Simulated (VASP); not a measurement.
## Nd2Hf2F: single point with PBE

Nd2Hf2F:

```
CELL_PARAMETERS angstrom
4.43163 0.00000 0.00000
0.00000 4.43163 0.00000
0.00000 0.00000 6.01138
ATOMIC_POSITIONS crystal
Nd 0.50000 0.50000 0.24000
Nd 0.50000 0.50000 0.76000
Hf 0.00000 0.50000 0.50000
Hf 0.50000 0.00000 0.50000
F 0.00000 0.00000 0.00000
```

The cell was generated, and may not be a known phase.

* Program: VASP 6.6.1
* Task: single point
* Functional: PBE
* Potentials or basis: VASP PAW PBE potentials, release 64 (Nd, Hf_pv, F)
* Cutoff: 520 eV
* k mesh: 4 × 4 × 4
* Occupations: gaussian, width 0.1 eV
* Spin: no spin polarisation
* Dipole correction: no
* Further INCAR settings: ALGO = Normal; EDIFF = 1e-06; NBANDS = 36

```
Pressure               : 6.0 GPa
Largest force          : 3.116 eV/Å
Band gap on the k mesh : zero (an odd number of electrons rules out a gap without spin polarisation)
```

Forces in eV/Å, atoms in the order of the input:
```
Nd   0.000  0.000 -3.116
Nd   0.000  0.000  3.116
Hf   0.000  0.000  0.000
Hf   0.000  0.000  0.000
F    0.000  0.000  0.000
```

Stress tensor (GPa, compression positive):
```
 2.78  0.00  0.00
 0.00  2.78  0.00
 0.00  0.00 12.53
```

Levels at points of the mesh, in eV from the Fermi level:
```csv
k point,band 23,band 24,band 25,band 26,band 27,band 28,band 29,band 30,band 31,band 32
"(0.00, 0.00, 0.00)",-0.48,-0.06,-0.01,-0.01,0.02,0.02,0.04,0.21,0.21,0.35
"(0.50, 0.00, 0.00)",-1.02,-0.64,-0.43,-0.18,-0.05,-0.01,0.00,0.11,0.14,0.15
"(0.50, 0.50, 0.00)",-0.59,-0.45,-0.37,-0.37,-0.07,0.01,0.01,0.11,0.22,0.26
"(0.00, 0.00, 0.50)",-0.50,-0.45,-0.45,0.04,0.04,0.09,0.17,0.17,0.21,0.24
"(0.50, 0.00, 0.50)",-0.55,-0.46,-0.36,-0.32,-0.29,0.00,0.04,0.07,0.13,0.20
"(0.50, 0.50, 0.50)",-0.46,-0.17,-0.08,-0.08,0.02,0.02,0.05,0.05,0.16,0.24
```

Wall time 2.9 min on 1 thread of Oxide Virtual Turin-like Processor, on a shared host, peak memory 0.26 GiB.

Caveat: the stress differs along the axes, from 3 to 13 GPa; spin-orbit coupling is left out, which moves the levels of the heavy elements; the run has no spin polarisation; semilocal functionals describe open f shells poorly, which spoils levels, moments and volumes; forces of over 1 eV/Å act on the atoms, so gaps and moduli don't describe the material at rest. With open d or f shells a metallic result of PBE can be an artefact of self-interaction; +U or a hybrid may open a gap.
